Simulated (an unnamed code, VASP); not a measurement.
Two plane-wave programs on Ti3Se

```
Ti Se
1.0
     5.58083    0.00000    0.00000
    -2.79041    4.83314    0.00000
     0.00000    0.00000    4.75594
Ti Se
6 2
Direct
  0.83555 0.67110 0.25000
  0.16445 0.83555 0.75000
  0.32890 0.16445 0.25000
  0.16445 0.32890 0.75000
  0.83555 0.16445 0.25000
  0.67110 0.83555 0.75000
  0.33333 0.66667 0.25000
  0.66667 0.33333 0.75000
```

Alike in both runs: task relaxation of cell and atoms; functional PBE; k mesh 12 × 12 × 8; occupations gaussian, width 0.1 eV; no spin polarisation.

|  | VASP | unnamed code |
| --- | --- | --- |
| version | VASP 6.6.1 | unnamed code |
| potentials or method | VASP PAW PBE potentials, release 64 (Ti_sv, Se) | scalar-relativistic, plane waves, PAW |
| plane-wave cutoff (eV) | 600 | 420 |
| valence electrons in the cell | 84 | 104 |

VASP gave:

- gap on the k mesh at the Fermi level, each at its own relaxed structure (eV): none
- relaxed volume (Å³/atom): 15.99
- relaxed length of the cell vector where the two differ most in proportion (Å): 5.578

Problem. Estimate the unnamed code's values.

Solution. gap on the k mesh at the Fermi level, each at its own relaxed structure (eV): none; relaxed volume (Å³/atom): 16.00; relaxed length of the cell vector where the two differ most in proportion (Å): 5.579.

A gap of «none» marks a metal or a gap that the smearing closes. VASP's potentials hold 84 valence electrons a cell and the unnamed code's 104, so a difference there can come from the potentials and not from the codes.

Time and hardware:

- unnamed code: 181 s of wall time on 1 thread of an Arm Neoverse V2, started by `dft run input.yaml --threads 1 --pin off --max-ram 2560MiB --backend cpu --events-out ev --progress --plain --runs-dir out`.

Each run was timed once on a host shared with other jobs, which can slow it. The unnamed code's time covers its whole relaxation, of 4 steps. The unnamed code was a development build.
